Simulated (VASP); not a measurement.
## BaTiO3: single point with PBE+U

The system is BaTiO3.

```
Ba Ti O
1.0
     4.02511    0.00000    0.00000
     0.00000    8.05034    0.00000
     0.00000    0.00000    4.08308
Ba Ti O
2 2 6
Cartesian
  0.0000 0.0000 0.0166
  0.0000 4.0252 0.0166
  2.0126 2.0126 2.1028
  2.0126 6.0378 2.1028
  2.0126 2.0126 3.9995
  2.0126 6.0378 3.9995
  2.0126 0.0000 1.9976
  2.0126 4.0252 1.9976
  0.0000 2.0126 1.9973
  0.0000 6.0378 1.9973
```

* Program: VASP 6.6.1
* Task: single point
* Functional: PBE
* Potentials or basis: VASP PAW PBE potentials, release 64 (Ba_sv, Ti_sv, O)
* Cutoff: 520 eV
* k mesh: 6 × 4 × 6
* Occupations: fermi-dirac, width 0.1 eV
* Spin: no spin polarisation
* Hubbard terms: Ti d U = 6.63 eV, J = 0.88 eV

| Quantity | Value |
| --- | --- |
| Pressure | 4.1 GPa |
| Largest force | 0.591 eV/Å |
| Band gap on the k mesh | 2.42 eV |

Forces on the atoms (eV/Å):
```
Ba   0.000  0.000 -0.029
Ba   0.000  0.000 -0.029
Ti   0.000  0.000 -0.576
Ti   0.000  0.000 -0.576
O    0.000  0.000  0.591
O    0.000  0.000  0.591
O    0.000  0.000  0.006
O    0.000  0.000  0.006
O    0.000  0.000  0.007
O    0.000  0.000  0.007
```

Stress tensor (GPa, compression positive):
```
3.99 0.00 0.00
0.00 3.99 0.00
0.00 0.00 4.43
```

Levels at points of the mesh, in eV from the valence-band top:
```
           k point  band 38  band 39  band 40  band 41  band 42  band 43
(0.00, 0.00, 0.00)    -0.44    -0.37    -0.37     2.42     2.58     2.58
(0.50, 0.00, 0.00)    -0.99    -0.97    -0.08     2.75     3.89     4.02
(0.00, 0.50, 0.00)    -0.74    -0.68    -0.68     2.65     2.65     3.26
(0.50, 0.50, 0.00)    -1.14    -0.51    -0.51     3.33     3.33     4.06
(0.00, 0.00, 0.50)    -0.81    -0.81    -0.21     2.60     3.88     4.01
(0.50, 0.00, 0.50)    -0.13    -0.13     0.00     4.03     4.05     4.42
(0.00, 0.50, 0.50)    -1.15    -0.61    -0.61     3.37     3.37     4.02
(0.50, 0.50, 0.50)    -0.54    -0.17    -0.17     4.27     4.27     4.33
```

Eigenvalues of the final occupation matrices:
```
    site  spin  trace               eigenvalues
site 3 d     1   0.75  0.09 0.10 0.10 0.23 0.23
site 3 d     2   0.75  0.09 0.10 0.10 0.23 0.23
site 4 d     1   0.75  0.09 0.10 0.10 0.23 0.23
site 4 d     2   0.75  0.09 0.10 0.10 0.23 0.23
```

It took 12 min on 1 thread of Intel(R) Xeon(R) Processor (Emerald Rapids), on a shared host, peak memory 0.4 GiB.

Caveat: the cell stands under pressure; spin-orbit coupling is left out, which moves the levels of the heavy elements. A k mesh can miss the band edges.
